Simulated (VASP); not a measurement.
Crystal: BaTlN.

```
Ba Tl N
1.0
     3.89141    0.00000    0.00000
     0.00000    4.04481    3.00232
     0.00000   -4.04481    3.00232
Ba Tl N
1 1 1
Direct
  0.50000 0.65985 0.65985
  0.50000 0.17142 0.17142
  0.00000 0.57699 0.57699
```

The cell was generated, and may not be a known phase.

```yaml
Program: VASP 6.6.1
Task: relaxation of cell and atoms
Functional: PBE
Potentials_or_basis: VASP PAW PBE potentials, release 64 (Ba_sv, Tl_d, N)
Cutoff: 600 eV
k_mesh: 4 × 3 × 3
Occupations: gaussian, width 0.15 eV
Spin: no spin polarisation
```

At the start: pressure 15.3 GPa; volume 31.50 Å³/atom.

How do energy, volume and symmetry change on relaxing?

Over 18 steps the energy falls by 1493.1 meV/atom and the volume is 31.89 Å³/atom (+1.2 %); space group Amm2 (No. 38, to 0.1 Å) before and after.

Step by step:
```tsv
step	energy change (eV)	largest force (eV/Å)	pressure (GPa)	volume (Å³)
1	0.0000	1.7017	15.31	94.51
2	-1.8114	0.7510	-2.40	139.71
3	-1.9900	1.4770	0.25	125.06
4	-1.9924	1.4215	-0.02	126.20
5	-2.2801	1.5161	-0.83	128.87
6	-2.6116	1.1796	-2.55	133.15
7	-2.9046	1.4565	-2.23	126.12
8	-3.4163	2.0301	-0.37	105.41
9	-3.6586	1.9551	-0.34	101.53
10	-4.1439	0.8707	2.15	90.42
11	-4.3585	0.6046	1.04	92.18
12	-4.4728	0.2455	0.00	94.42
13	-4.4738	0.2409	-0.08	94.63
14	-4.4738	0.2391	-0.10	94.71
15	-4.4756	0.1533	0.08	94.61
16	-4.4764	0.0509	0.29	94.50
17	-4.4781	0.0371	0.20	94.93
18	-4.4794	0.0343	0.02	95.67
```

Final structure:
```yaml
crystal:
  lattice:
    - [3.65423, 0.00000, 0.00000]
    - [0.00000, 3.70215, 3.53574]
    - [0.00000, -3.70215, 3.53574]
  atoms:
    - { symbol: Ba, position: [0.50000, 0.71129, 0.71129] }
    - { symbol: Tl, position: [0.50000, 0.23688, 0.23688] }
    - { symbol: N, position: [0.00000, 0.46010, 0.46010] }
```

Caveat: the k points lie up to 0.43 Å⁻¹ apart in the final cell; the relaxation stopped at a loose force limit of 0.08 eV/Å, so its end isn't a converged minimum.

Time and hardware: the PBE cell relaxation behind this (3 atoms in its input) took 6.6 min of wall time on one MPI rank of Intel Xeon 8481C. The command was `mpirun -np 1 vasp_std > vasp.out`. The host was shared, so the time is rough.
